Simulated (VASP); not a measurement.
Write the native input for VASP 6.6.1 that does the following.

* Task: single point
* Functional: LDA
* Potentials or basis: VASP PAW LDA potentials, release 64 (Ce)
* Cutoff: 500 eV
* k mesh: 12 × 12 × 12
* Occupations: fermi-dirac, width 0.2 eV
* Spin: collinear spin, ferromagnetic start
* Starting moments: [1.0] μB
* Dipole correction: no
* Further INCAR settings: ALGO = Normal; EDIFF = 1e-06; NBANDS = 16

The structure of Ce lies in POSCAR:

```
Ce
1.0
    0.0000000000      2.2611878689      2.2611878689
    2.2611878689      0.0000000000      2.2611878689
    2.2611878689      2.2611878689      0.0000000000
Ce
1
Direct
    0.0000000000      0.0000000000      0.0000000000
```

These files were run (other wordings do the same):

INCAR

```
ALGO = Normal ; EDIFF = 1E-6
ENCUT = 500 ; GGA = CA
GGA_COMPAT = F ; ISIF = 2
ISMEAR = -1 ; ISPIN = 2
LASPH = T ; LCHARG = T
LELF = T ; LMAXMIX = 6
LORBIT = 11 ; LREAL = F
LVHAR = T ; LWAVE = F
MAGMOM = 1 ; NBANDS = 16
NELM = 200 ; PREC = Accurate
SIGMA = 0.2
```

KPOINTS

```
k-points
0
Gamma
  12 12 12
```

Potentials or basis: VASP PAW LDA potentials, release 64 (Ce).

The run is started by

```console
$ cat potpaw_LDA.64/Ce/POTCAR > POTCAR
$ mpirun -np 1 vasp_std > vasp.out
```

Results of the run:

```yaml
Pressure: 1.1 GPa
Band_gap_on_the_k_mesh: zero (filled and empty bands overlap)
Net_moment: 0.00 μB per cell
Valence_electrons_inside_the_program's_atomic_spheres: Ce 10.16
```

Caveat: the magnetic or orbital state may not be the lowest; the moments typed at the start vanished in this run; spin-orbit coupling is left out, which moves the levels of the heavy elements; semilocal functionals describe open f shells poorly, which spoils levels, moments and volumes.

Run time: 58 s on 1 thread of Intel Xeon 8481C, with other jobs on the host, peak memory 0.17 GiB.
